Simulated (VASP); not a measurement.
Wanted: the native input for a VASP 6.6.1 run.

```yaml
Task: electric field gradients
Functional: PBEsol
Potentials_or_basis: VASP PAW PBE potentials, release 64 (Ta_pv, N)
Cutoff: 520 eV
k_mesh: 8 × 8 × 3
Occupations: fermi-dirac, width 0.02 eV
Spin: no spin polarisation
Dipole_correction: no
Further_INCAR_settings: LREAL = Auto; ALGO = Normal; EDIFF = 1e-08; NBANDS = 72
```

The structure of Ta3N5 lies in POSCAR:

```
Ta3N5
1.0
    1.9431000000     -5.1059000000      0.0000000000
    1.9431000000      5.1059000000      0.0000000000
    0.0000000000      0.0000000000     10.2624000000
Ta N
6 10
Direct
    0.8016667168      0.1983332832      0.7500000000
    0.1983332832      0.8016667168      0.2500000000
    0.8662592499      0.1337407501      0.0596729685
    0.1337407501      0.8662592499      0.5596729685
    0.1337407501      0.8662592499      0.9403270315
    0.8662592499      0.1337407501      0.4403270315
    0.2363285708      0.7636714292      0.7500000000
    0.7636714292      0.2363285708      0.2500000000
    0.9530200057      0.0469799943      0.6200413418
    0.0469799943      0.9530200057      0.1200413418
    0.0469799943      0.9530200057      0.3799586582
    0.9530200057      0.0469799943      0.8799586582
    0.6905137325      0.3094862675      0.5733712319
    0.3094862675      0.6905137325      0.0733712319
    0.3094862675      0.6905137325      0.4266287681
    0.6905137325      0.3094862675      0.9266287681
```

One way to write it, as run:

INCAR

```
SYSTEM = Ta3N5
ALGO = Normal
EDIFF = 1E-8
ENCUT = 520
GGA = PS
ISIF = 2
ISMEAR = -1
LASPH = .True.
LCHARG = .False.
LEFG = .True.
LREAL = Auto
LWAVE = .False.
NBANDS = 72
NELM = 80
PREC = Accurate
SIGMA = 0.02
```

KPOINTS

```
k-points
0
Gamma
  8 8 3
  0 0 0
```

Potentials or basis: VASP PAW PBE potentials, release 64 (Ta_pv, N).

The run is started by

```console
$ cat potpaw_PBE.64/Ta_pv/POTCAR potpaw_PBE.64/N/POTCAR > POTCAR
$ mpirun -np 1 vasp_std > vasp.out
```

Results of the run:

| Quantity | Value |
| --- | --- |
| Pressure | -0.4 GPa |
| Largest force | 0.098 eV/Å |
| Band gap on the k mesh | 1.12 eV (least direct gap 1.39 eV) |
| Largest electric field gradient by atom | Ta -89.8, +95.8 (each value once); N +8.7, -26.6, +8.6 (each value once) V/Å² |

Caveat: without QUAD_EFG the Cq values of the log hold for a quadrupole moment of 1 mb, not for the nuclei; the PAW data sets were made with another functional, which shifts forces and pressure a little; spin-orbit coupling is left out, which moves the levels of the heavy elements.

Run time: 56 min on 1 thread of Oxide Virtual Turin-like Processor (shared host), peak memory 0.58 GiB.
